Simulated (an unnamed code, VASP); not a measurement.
## Ba3Sn: VASP beside the unnamed code

Contents of INCAR:

```
SYSTEM = Ba3Sn
  PREC = Accurate
  ENCUT = 520
  EDIFF = 1E-7
  ISMEAR = 0
  SIGMA = 0.1
  LREAL = .False.
  LASPH = .True.
  NELM = 80
  ALGO = Fast
  ISIF = 2
  LWAVE = .False.
  LCHARG = .False.
  GGA = PE
  NBANDS = 30
```

The input KPOINTS:

```
Automatic mesh
0
Gamma
  6 6 6
  0 0 0
```

File POSCAR:

```
Ba3Sn
1.0
   -2.4980759193      2.4980759193      5.5801176379
    2.4980759193     -2.4980759193      5.5801176379
    2.4980759193      2.4980759193     -5.5801176379
Ba Sn
3 1
Direct
    0.5000000000      0.5000000000      0.0000000000
    0.2500000000      0.7500000000      0.5000000000
    0.7500000000      0.2500000000      0.5000000000
    0.0000000000      0.0000000000      0.0000000000
```

Input for the unnamed code:

```yaml
crystal:
  lattice:
    - [-2.4980759193, 2.4980759193, 5.5801176379]
    - [2.4980759193, -2.4980759193, 5.5801176379]
    - [2.4980759193, 2.4980759193, -5.5801176379]
  atoms:
    - { symbol: Ba, position: [0.5, 0.5, 0.0] }
    - { symbol: Ba, position: [0.25, 0.75, 0.5] }
    - { symbol: Ba, position: [0.75, 0.25, 0.5] }
    - { symbol: Sn, position: [0.0, 0.0, 0.0] }
basis:
  ecutwfc: 420
kpoints:
  mp_grid: { grid: [6, 6, 6] }
hamiltonian:
  xc: pbe
scf:
  occupations: { method: gaussian, width: 0.1 }
  lower_state_search: "off"
output:
  forces: true
  stress: true
  eigenvalues: true
```

Alike in both runs: task single point; functional PBE; k mesh 6 × 6 × 6; occupations gaussian, width 0.1 eV; no spin polarisation.

|  | VASP | unnamed code |
| --- | --- | --- |
| version | VASP 6.6.1 | unnamed code |
| potentials or method | VASP PAW PBE potentials, release 64 (Ba_sv, Sn_d) | scalar-relativistic, plane waves, PAW |
| plane-wave cutoff (eV) | 520 | 420 |
| valence electrons in the cell | 44 | 44 |

VASP gave:

| Quantity | Value |
| --- | --- |
| gap on the k mesh at the Fermi level (eV) | none |
| pressure (GPa) | 6.3 |
| traceless stress, the component that is largest in VASP (GPa) | -2.87 |

Problem. Estimate the unnamed code's values.

Solution. gap on the k mesh at the Fermi level (eV): none; pressure (GPa): 5.6; traceless stress, the component that is largest in VASP (GPa): -2.79.

A gap of «none» marks a metal or a gap that the smearing closes.

Spin-orbit coupling is off throughout.

Time and hardware:

|  | VASP | unnamed code |
| --- | --- | --- |
| wall time | not given | 7.3 s |
| run on | 1 core | 1 thread |
| processor | Intel Xeon Platinum 8259CL (Skylake/Cascade Lake) | Arm Neoverse V2 |
| launch command | `mpirun -np 1 vasp_std > vasp.out` | `dft run input.yaml --threads 1 --pin off --max-ram 2560MiB --backend cpu --events-out ev --progress --plain --runs-dir out` |

Each run was timed once on a host shared with other jobs, which can slow it. A run may also have computed things that aren't shown. The unnamed code was a development build.
